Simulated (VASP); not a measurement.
# Rh (Fm-3m) in VASP: a series of runs

Rh is run at these levels: LDA; tasks: single point.

Program: VASP 6.6.1. These are calculated values, not measurements. Logs are shortened: lines on timing, memory, paths and dates and some standing lists are left out, and cuts for length are marked.

**1. The cell of the first run**

It takes space group Fm-3m (No. 225, cubic). Conventional cell: a = 3.899 Å, b = 3.899 Å, c = 3.899 Å, α = 90.00°, β = 90.00°, γ = 90.00°. Within 3.6 Å of Rh (site symmetry m-3m) lie 12 Rh at 2.76 Å.

**2. Single point, LDA, collinear spin, ferromagnetic start (14.81 Å³/atom)**

INCAR

```
PREC     = Accurate       # precision mode
ENCUT    = 520            # plane-wave cutoff, eV
EDIFF    = 1E-6           # SCF threshold, eV
ISMEAR   = 0              # smearing method
SIGMA    = 0.15           # smearing width, eV
LREAL    = F              # projectors in reciprocal space
LASPH    = T              # aspherical terms in the spheres
NELM     = 150            # most SCF steps
ALGO     = Fast           # electronic algorithm
ISIF     = 2              # what is computed and relaxed
LWAVE    = F              # write WAVECAR
LCHARG   = F              # write CHGCAR
ISPIN    = 2              # spin polarisation
MAGMOM   = 0.5            # initial moments
LORBIT   = 11             # projections on sites
NUPDOWN  = 0.5            # fixed moment
LMAXMIX  = 4              # l up to which the mixer works
GGA      = CA             # functional
NBANDS   = 18             # bands
```

KPOINTS

```
regular mesh
0
Gamma
  22 22 22
```

POSCAR

```
Rh
1.0
    0.0000000000      1.9493094202      1.9493094202
    1.9493094202      0.0000000000      1.9493094202
    1.9493094202      1.9493094202      0.0000000000
Rh
1
Direct
    0.0000000000      0.0000000000      0.0000000000
```

Potentials or basis: VASP PAW LDA potentials, release 64 (Rh_pv).

The run is started by

```sh
$ cat potpaw_LDA.64/Rh_pv/POTCAR > POTCAR
$ mpirun -np 1 vasp_std > vasp.out
```

OUTCAR:

```text
PREC = Accurate
   ENCUT = 520
   EDIFF = 1E-6
   ISMEAR = 0
   LREAL = F
   LASPH = T
   NELM = 150
   ISIF = 2
   ISPIN = 2
   LORBIT = 11
   NUPDOWN = 0.5
   GGA = CA

 ion  position               nearest neighbor table
   1  0.000  0.000  0.000-

  LATTYP: Found a face centered cubic cell.
 ALAT       =     3.8986188404

  Lattice vectors:

 A1 = (   0.0000000000,   1.9493094202,   1.9493094202)
 A2 = (   1.9493094202,   0.0000000000,   1.9493094202)
 A3 = (   1.9493094202,   1.9493094202,   0.0000000000)

Analysis of symmetry for initial positions (statically):
=====================================================================
 Subroutine PRICEL returns:
 Original cell was already a primitive cell.

 Routine SETGRP: Setting up the symmetry group for a
 face centered cubic supercell.

 Subroutine GETGRP returns: Found 48 space group operations
 (whereof 48 operations were pure point group operations)
 out of a pool of 48 trial point group operations.

The static configuration has the point symmetry O_h .

Analysis of symmetry for dynamics (positions and initial velocities):
=====================================================================
 Subroutine PRICEL returns:
 Original cell was already a primitive cell.

 Routine SETGRP: Setting up the symmetry group for a
 face centered cubic supercell.

 Subroutine GETGRP returns: Found 48 space group operations
 (whereof 48 operations were pure point group operations)
 out of a pool of 48 trial point group operations.

The dynamic configuration has the point symmetry O_h .

Analysis of structural, dynamic, and magnetic symmetry:
=====================================================================
 Subroutine PRICEL returns:
 Original cell was already a primitive cell.

 Routine SETGRP: Setting up the symmetry group for a
 face centered cubic supercell.

 Subroutine GETGRP returns: Found 48 space group operations
 (whereof 48 operations were pure point group operations)
 out of a pool of 48 trial point group operations.

The overall configuration has the point symmetry O_h .

 Subroutine INISYM returns: Found 48 space group operations
 (whereof 48 operations are pure point group operations),
 and found     1 'primitive' translations

----------------------------------------------------------------------------------------

                                     Primitive cell

  volume of cell :      14.8140

  direct lattice vectors                    reciprocal lattice vectors
     0.000000000  1.949309420  1.949309420    -0.256501095  0.256501095  0.256501095
     1.949309420  0.000000000  1.949309420     0.256501095 -0.256501095  0.256501095
     1.949309420  1.949309420  0.000000000     0.256501095  0.256501095 -0.256501095

  length of vectors
     2.756739819  2.756739819  2.756739819     0.444272928  0.444272928  0.444272928

  position of ions in fractional coordinates (direct lattice)
     0.000000000  0.000000000  0.000000000

  ion indices of the primitive-cell ions
   primitive index   ion index
                 1           1

----------------------------------------------------------------------------------------

 KPOINTS: regular mesh

Automatic generation of k-mesh.
 Grid dimensions read from file:
 generate k-points for:   22   22   22

 Generating k-lattice:

  Cartesian coordinates                     Fractional coordinates (reciprocal lattice)
    -0.011659141  0.011659141  0.011659141     0.045454545  0.000000000  0.000000000
     0.011659141 -0.011659141  0.011659141     0.000000000  0.045454545  0.000000000
     0.011659141  0.011659141 -0.011659141     0.000000000  0.000000000  0.045454545

  Length of vectors
     0.020194224  0.020194224  0.020194224

  Shift w.r.t. Gamma in fractional coordinates (k-lattice)
     0.000000000  0.000000000  0.000000000

 Subroutine IBZKPT returns following result:
 ===========================================

 Found    328 irreducible k-points:

 Following reciprocal coordinates:
            Coordinates               Weight
  0.000000  0.000000  0.000000      1.000000
  0.045455  0.000000  0.000000      8.000000
  0.090909  0.000000  0.000000      8.000000
  0.136364  0.000000  0.000000      8.000000
  0.181818  0.000000  0.000000      8.000000
  0.227273  0.000000  0.000000      8.000000
[... 16 lines left out ...]
  0.500000  0.045455  0.000000     24.000000
 -0.454545  0.045455  0.000000     24.000000
 [... further k-points ...]
   k-points           NKPTS =    328   k-points in BZ     NKDIM =    328   number of bands    NBANDS=     18
   number of dos      NEDOS =    301   number of ions     NIONS =      1
   total plane-waves  NPLWV =  13824
   dimension x,y,z NGX =    24 NGY =   24 NGZ =   24
   dimension x,y,z NGXF=    48 NGYF=   48 NGZF=   48
   ions per type =               1
   NGX,Y,Z   is equivalent  to a cutoff of  14.47, 14.47, 14.47 a.u.
   NGXF,Y,Z  is equivalent  to a cutoff of  28.95, 28.95, 28.95 a.u.
 SYSTEM =  unknown system
   PREC   = accura    normal or accurate (medium, high low for compatibility)
   ISTART =      0    job   : 0-new  1-cont  2-samecut
   ICHARG =      2    charge: 1-file 2-atom 10-const
   ISPIN  =      2    spin polarized calculation?
   LNONCOLLINEAR =      F non collinear calculations
   LSORBIT =      F    spin-orbit coupling
   LASPH  =      T    aspherical Exc in radial PAW
   ENCUT  =  520.0 eV  38.22 Ry    6.18 a.u.   5.13  5.13  5.13*2*pi/ulx,y,z
   NELM   =    150;   NELMIN=  2; NELMDL= -5     # of ELM steps
   EDIFF  = 0.1E-05   stopping-criterion for ELM
   LREAL  =      F    real-space projection
   EDIFFG = 0.1E-04   stopping-criterion for IOM
   NSW    =      0    number of steps for IOM
   IBRION =     -1    ionic relax: 0-MD 1-quasi-New 2-CG
   NFREE  =      0    steps in history (QN), initial steepest desc. (CG)
   ISIF   =      2    stress and relaxation
   ISYM   =      2    0-nonsym 1-usesym 2-fastsym
   POTIM  = 0.5000    time-step for ionic-motion
   TEBEG  =    0.0;   TEEND  =   0.0 temperature during run
   PSTRESS=    0.0 pullay stress
   NELECT =      15.0000    total number of electrons
   NUPDOWN=       0.5000    fix difference up-down
   EMIN   =  10.00;   EMAX   =-10.00  energy-range for DOS
   EFERMI =   0.00;   METHOD = LEGACY
   ISMEAR =     0;   SIGMA  =   0.15  broadening in eV -4-tet -1-fermi 0-gaus
   EFERMI_NEDOS =   21; number of points for ismear=-14 and -15
   IALGO  =     68    algorithm
   IMIX   =      4    mixing-type and parameters
     AMIX     =   0.40;   BMIX     =  1.00
     AMIX_MAG =   1.60;   BMIX_MAG =  1.00
  volume/ion in A,a.u.               =      14.81        99.97
  Fermi-wavevector in a.u.,A,eV,Ry     =   1.643922  3.106562 36.769455  2.702479
  Thomas-Fermi vector in A             =   2.733975
   LORBIT       =     11    0 simple, 1 ext, 2 COOP (PROOUT), +10 PAW based schemes
   GGA     = CA    functional components
   LHFCALC =     F    Hartree Fock is set to
   AEXX    =    0.0000 exact exchange contribution
   IVDW    =     0    specifies the selected vdW correction
   LEPSILON=     F    determine dielectric tensor
   LRPA    =     F    only Hartree local field effects (RPA)
 spin polarized calculation
 RMM-DIIS sequential band-by-band and
 Gauss-broadening in eV      SIGMA  =   0.15
  energy-cutoff  :      520.00
  volume of cell :       14.81
 maximum number of plane-waves:       411
 NGX is ok and might be reduce to    24

 number of electron      15.0000000 magnetization       0.5000000

 Free energy of the ion-electron system (eV)
  ---------------------------------------------------
  ext. energy  EPLUGINS =         0.00000000
  ---------------------------------------------------
  free energy    TOTEN  =        -8.50681840 eV

  energy without entropy =       -8.48782509  energy(sigma->0) =       -8.49732175

 E-fermi :  10.1812     XC(G=0): -13.8794

 val. band max:       10.5152289853   @ k =  -0.4545   0.4545   0.0000
 cond. band min:      10.1903817863   @ k =   0.3636   0.1818   0.0455
 fundamental gap:     -0.3248471990
 Fermi energy:        10.5207328248

 spin component 1

 k-point     1 :       0.0000    0.0000    0.0000
  band No.  band energies     occupation
      1     -35.8190      1.00000
      2     -35.8190      1.00000
      3     -35.8190      1.00000
      4       2.8378      1.00000
      5       7.4747      1.00000
      6       7.4747      1.00000
[... 10 lines left out ...]
     17      41.1155      0.00000
     18      41.1155      0.00000

 k-point     2 :       0.0455    0.0000    0.0000
  band No.  band energies     occupation
      1     -35.8309      1.00000
      2     -35.8206      1.00000
      3     -35.8206      1.00000
      4       2.9160      1.00000
      5       7.4421      1.00000
      6       7.5045      1.00000
[... 10 lines left out ...]
     17      40.8766      0.00000
     18      40.8766      0.00000
[... 442 lines left out ...]
 k-point    24 :      -0.4545    0.0455    0.0000
  band No.  band energies     occupation
      1     -36.3824      1.00000
      2     -35.9083      1.00000
      3     -35.8995      1.00000
      4       4.7707      1.00000
      5       7.3834      1.00000
      6       7.4704      1.00000
[... 10 lines left out ...]
     17      41.1056      0.00000
     18      47.0518      0.00000

 [... further k-points ...]

 spin component 2

 k-point     1 :       0.0000    0.0000    0.0000
  band No.  band energies     occupation
      1     -35.4599      1.00000
      2     -35.4599      1.00000
      3     -35.4599      1.00000
      4       2.9412      1.00000
      5       7.7685      1.00000
      6       7.7685      1.00000
[... 10 lines left out ...]
     17      41.2682      0.00000
     18      41.2682      0.00000

 k-point     2 :       0.0455    0.0000    0.0000
  band No.  band energies     occupation
      1     -35.4719      1.00000
      2     -35.4615      1.00000
      3     -35.4615      1.00000
      4       3.0194      1.00000
      5       7.7348      1.00000
      6       7.7986      1.00000
[... 10 lines left out ...]
     17      41.0297      0.00000
     18      41.0297      0.00000
[... 442 lines left out ...]
 k-point    24 :      -0.4545    0.0455    0.0000
  band No.  band energies     occupation
      1     -36.0290      1.00000
      2     -35.5499      1.00000
      3     -35.5410      1.00000
      4       4.9876      1.00000
      5       7.6816      1.00000
      6       7.7709      1.00000
[... 10 lines left out ...]
     17      41.2227      0.00000
     18      47.3991      0.00000

 [... further k-points ...]

------------------------ aborting loop because EDIFF is reached ----------------------------------------

  FORCE on cell =-STRESS in cart. coord.  units (eV):
  Direction    XX          YY          ZZ          XY          YZ          ZX
  --------------------------------------------------------------------------------------
  -------------------------------------------------------------------------------------
  Total       -2.2764459     -2.2764459     -2.2764459      0.0000000     -0.0000000     -0.0000000
  in kB     -246.2042698   -246.2042698   -246.2042698      0.0000000     -0.0000000     -0.0000000
  external PRESSURE =    -246.2042698 kB  Pullay stress =       0.0000000 kB

 VOLUME and BASIS-vectors are now :
 -----------------------------------------------------------------------------
  energy-cutoff  :      520.00
  volume of cell :       14.81
      direct lattice vectors                 reciprocal lattice vectors
     0.000000000  1.949309420  1.949309420    -0.256501095  0.256501095  0.256501095
     1.949309420  0.000000000  1.949309420     0.256501095 -0.256501095  0.256501095
     1.949309420  1.949309420  0.000000000     0.256501095  0.256501095 -0.256501095

 POSITION                                       TOTAL-FORCE (eV/Angst)
 -----------------------------------------------------------------------------------
      0.00000      0.00000      0.00000         0.000000      0.000000      0.000000
 -----------------------------------------------------------------------------------
    total drift:                                0.000000      0.000000      0.000000

  FREE ENERGIE OF THE ION-ELECTRON SYSTEM (eV)
  ---------------------------------------------------
  free  energy   TOTEN  =        -8.5068183982 eV

  energy  without entropy=       -8.4878250921  energy(sigma->0) =       -8.49732175

 total charge

# of ion       s       p       d       tot
------------------------------------------
    1        0.386   6.256   7.019  13.661

 magnetization (x)

# of ion       s       p       d       tot
------------------------------------------
    1        0.000   0.002   0.488   0.491
```

It took 52 s on 1 thread of Intel Xeon 6975P-C (Granite Rapids), shared host; peak memory 0.23 GiB.

Results:

- Free energy: -8.5068 eV
- Pressure: -24.6 GPa
- Net moment: 0.50 μB per cell
- Site moments: Rh +0.49 μB
- Valence electrons inside the program's atomic spheres: Rh 13.66

Caveat: the cell stands under tension; the total moment is fixed, so each spin has its own Fermi level and the state may be an excited one.

**3. Single point, LDA, collinear spin, ferromagnetic start (15.61 Å³/atom)**

This run uses another cell than the first one, of 15.61 Å³/atom.

INCAR

```
PREC = Accurate
ENCUT = 520
EDIFF = 1E-7
ISMEAR = 0
SIGMA = 0.15
LREAL = F
LASPH = T
NELM = 150
ALGO = Normal
ISIF = 2
LWAVE = F
LCHARG = T
ISPIN = 2
MAGMOM = 0.375
LORBIT = 11
NUPDOWN = 0.375
LMAXMIX = 4
GGA = CA
LELF = T
LVHAR = T
NBANDS = 18
```

KPOINTS

```
Automatic mesh
0
Gamma
  22 22 22
```

POSCAR

```
Rh
1.0
    0.0000000000      1.9834890697      1.9834890697
    1.9834890697      0.0000000000      1.9834890697
    1.9834890697      1.9834890697      0.0000000000
Rh
1
Direct
    0.0000000000      0.0000000000      0.0000000000
```

Potentials or basis: VASP PAW LDA potentials, release 64 (Rh_pv).

The run is started by

```sh
$ cat potpaw_LDA.64/Rh_pv/POTCAR > POTCAR
$ mpirun -np 1 vasp_std > vasp.out
```

OUTCAR:

```text
PREC = Accurate
   ENCUT = 520
   EDIFF = 1E-7
   ISMEAR = 0
   LREAL = F
   LASPH = T
   NELM = 150
   ISIF = 2
   ISPIN = 2
   LORBIT = 11
   NUPDOWN = 0.375
   GGA = CA

 ion  position               nearest neighbor table
   1  0.000  0.000  0.000-

  LATTYP: Found a face centered cubic cell.
 ALAT       =     3.9669781394

  Lattice vectors:

 A1 = (   0.0000000000,   1.9834890697,   1.9834890697)
 A2 = (   1.9834890697,   0.0000000000,   1.9834890697)
[... 1217 lines left out ...]
  -------------------------------------------------------------------------------------
  Total       -3.2084196     -3.2084196     -3.2084196      0.0000000      0.0000000      0.0000000
  in kB     -329.3686915   -329.3686915   -329.3686915      0.0000000      0.0000000      0.0000000
  external PRESSURE =    -329.3686915 kB  Pullay stress =       0.0000000 kB

 VOLUME and BASIS-vectors are now :
 -----------------------------------------------------------------------------
  energy-cutoff  :      520.00
  volume of cell :       15.61
      direct lattice vectors                 reciprocal lattice vectors
     0.000000000  1.983489070  1.983489070    -0.252081046  0.252081046  0.252081046
     1.983489070  0.000000000  1.983489070     0.252081046 -0.252081046  0.252081046
     1.983489070  1.983489070  0.000000000     0.252081046  0.252081046 -0.252081046

 POSITION                                       TOTAL-FORCE (eV/Angst)
 -----------------------------------------------------------------------------------
      0.00000      0.00000      0.00000        -0.000000     -0.000000      0.000000
 -----------------------------------------------------------------------------------
    total drift:                               -0.000000      0.000000     -0.000000

  FREE ENERGIE OF THE ION-ELECTRON SYSTEM (eV)
  ---------------------------------------------------
  free  energy   TOTEN  =        -8.3805946200 eV

  energy  without entropy=       -8.3612464497  energy(sigma->0) =       -8.37092053

 total charge

# of ion       s       p       d       tot
------------------------------------------
    1        0.366   6.228   6.991  13.585

 magnetization (x)

# of ion       s       p       d       tot
------------------------------------------
    1       -0.000   0.001   0.368   0.369
```

OSZICAR:

```text
N       E                     dE             d eps       ncg     rms          rms(c)
DAV:   1     0.133747898897E+03    0.13375E+03   -0.79787E+03 23712   0.870E+02
DAV:   2    -0.630752370144E+01   -0.14006E+03   -0.13254E+03 25278   0.293E+02
DAV:   3    -0.894956528809E+01   -0.26420E+01   -0.26267E+01 27144   0.426E+01
DAV:   4    -0.895955714902E+01   -0.99919E-02   -0.99909E-02 26060   0.266E+00
DAV:   5    -0.895962594601E+01   -0.68797E-04   -0.68797E-04 25950   0.197E-01    0.792E+00
DAV:   6    -0.839580755443E+01    0.56382E+00   -0.67872E-01 24416   0.109E+01    0.234E+00
DAV:   7    -0.838505259163E+01    0.10755E-01   -0.76839E-03 25422   0.956E-01    0.133E+00
DAV:   8    -0.838003127062E+01    0.50213E-02   -0.27977E-03 26530   0.548E-01    0.303E-01
DAV:   9    -0.838059392178E+01   -0.56265E-03   -0.17475E-04 25244   0.143E-01    0.322E-02
DAV:  10    -0.838059180345E+01    0.21183E-05   -0.58370E-06 25666   0.215E-02    0.168E-02
DAV:  11    -0.838059434267E+01   -0.25392E-05   -0.11690E-06 25008   0.871E-03    0.763E-03
DAV:  12    -0.838059462010E+01   -0.27742E-06   -0.15283E-07 23944   0.406E-03    0.930E-04
DAV:  13    -0.838059462003E+01    0.64574E-10   -0.55441E-09 12906   0.654E-04
   1 F= -.83805946E+01 E0= -.83709205E+01  d E =-.193482E-01  mag=     0.3750
```

stdout:

```text
POSCAR found type information on POSCAR Rh
 POSCAR found :  1 types and       1 ions
 scaLAPACK will be used
 LDA part: xc-table for (Slater(with rela. corr.)+CA(PZ))
 , standard interpolation
 POSCAR, INCAR and KPOINTS ok, starting setup
 FFT: planning ... GRIDC
 FFT: planning ... GRID_SOFT
 FFT: planning ... GRID
 WAVECAR not read
 entering main loop
```

Wall time 4.2 min (1 thread of Oxide Virtual Turin-like, shared host); peak memory 0.21 GiB.

Results:

```
Free energy                                           : -8.3806 eV
Pressure                                              : -32.9 GPa
Net moment                                            : 0.38 μB per cell
Site moments                                          : Rh +0.37 μB
Valence electrons inside the program's atomic spheres : Rh 13.59
```

Caveat: the cell stands under tension; the total moment is fixed, so each spin has its own Fermi level and the state may be an excited one.
